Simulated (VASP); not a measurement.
Wanted: the native input for a VASP 6.6.1 run.

```
Task                    : single point
Functional              : PBE
Potentials or basis     : VASP PAW PBE potentials, release 64 (Hf_pv, N)
Cutoff                  : 520 eV
k mesh                  : 16 × 16 × 16
Occupations             : gaussian, width 0.1 eV
Spin                    : no spin polarisation
Dipole correction       : no
k mesh for the DOS      : 24 × 24 × 24
Occupations for the DOS : tetrahedron
Further INCAR settings  : ALGO = Normal; EDIFF = 1e-06
```

The system is HfN.

```
Hf N
1.0
     0.00000    2.27390    2.27390
     2.27390    0.00000    2.27390
     2.27390    2.27390    0.00000
Hf N
1 1
Direct
  0.00000 0.00000 0.00000
  0.50000 0.50000 0.50000
```

One way to write it, as run:

POSCAR

```
HfN
1.0
    0.0000000000      2.2738954817      2.2738954817
    2.2738954817      0.0000000000      2.2738954817
    2.2738954817      2.2738954817      0.0000000000
Hf N
1 1
Direct
    0.0000000000      0.0000000000      0.0000000000
    0.5000000000      0.5000000000      0.5000000000
```

INCAR.step1

```
SYSTEM = HfN
PREC     = Accurate       ! precision mode
ENCUT    = 520            ! plane-wave cutoff, eV
EDIFF    = 1E-6           ! SCF threshold, eV
ISMEAR   = 0              ! smearing method
SIGMA    = 0.1            ! smearing width, eV
LREAL    = .False.        ! projectors in reciprocal space
LASPH    = .True.         ! aspherical terms in the spheres
NELM     = 120            ! most SCF steps
ALGO     = Normal         ! electronic algorithm
ISIF     = 2              ! what is computed and relaxed
LWAVE    = .False.        ! write WAVECAR
LCHARG   = .True.         ! write CHGCAR
LMAXMIX  = 4              ! l up to which the mixer works
GGA      = PE             ! functional
NBANDS   = 14             ! bands
GGA_COMPAT= .False.      
NEDOS    = 2001           ! points of the DOS
LORBIT   = 11             ! projections on sites
```

KPOINTS.step1

```
Automatic mesh
0
Gamma
  16 16 16
  0 0 0
```

INCAR.step2

```
SYSTEM = HfN
PREC     = Accurate       ! precision mode
ENCUT    = 520            ! plane-wave cutoff, eV
EDIFF    = 1E-6           ! SCF threshold, eV
ISMEAR   = -5             ! smearing method
SIGMA    = 0.1            ! smearing width, eV
LREAL    = .False.        ! projectors in reciprocal space
LASPH    = .True.         ! aspherical terms in the spheres
NELM     = 120            ! most SCF steps
ALGO     = Normal         ! electronic algorithm
ISIF     = 2              ! what is computed and relaxed
LWAVE    = .False.        ! write WAVECAR
LCHARG   = .False.        ! write CHGCAR
LMAXMIX  = 4              ! l up to which the mixer works
GGA      = PE             ! functional
LORBIT   = 11             ! projections on sites
NEDOS    = 1001           ! points of the DOS
ICHARG   = 11             ! starting density
GGA_COMPAT= .False.
```

KPOINTS.step2

```
Automatic mesh
0
Gamma
  24 24 24
  0 0 0
```

Potentials or basis: VASP PAW PBE potentials, release 64 (Hf_pv, N).

Command:

```bash
$ cat potpaw_PBE.64/Hf_pv/POTCAR potpaw_PBE.64/N/POTCAR > POTCAR
$ cp INCAR.step1 INCAR
$ cp KPOINTS.step1 KPOINTS
$ mpirun -np 1 vasp_std > vasp.out
$ cp INCAR.step2 INCAR
$ cp KPOINTS.step2 KPOINTS
$ mpirun -np 1 vasp_std > vasp.out
```

Results of the run:

The valence electrons inside the program's atomic spheres are Hf 8.56; N 3.73.

Caveat: an odd number of electrons without spin polarisation forces a metal; a magnetic or distorted state may lie lower.

Run time: 60 s on 1 thread of Intel Xeon 8481C, with other jobs on the host, peak memory 0.24 GiB.
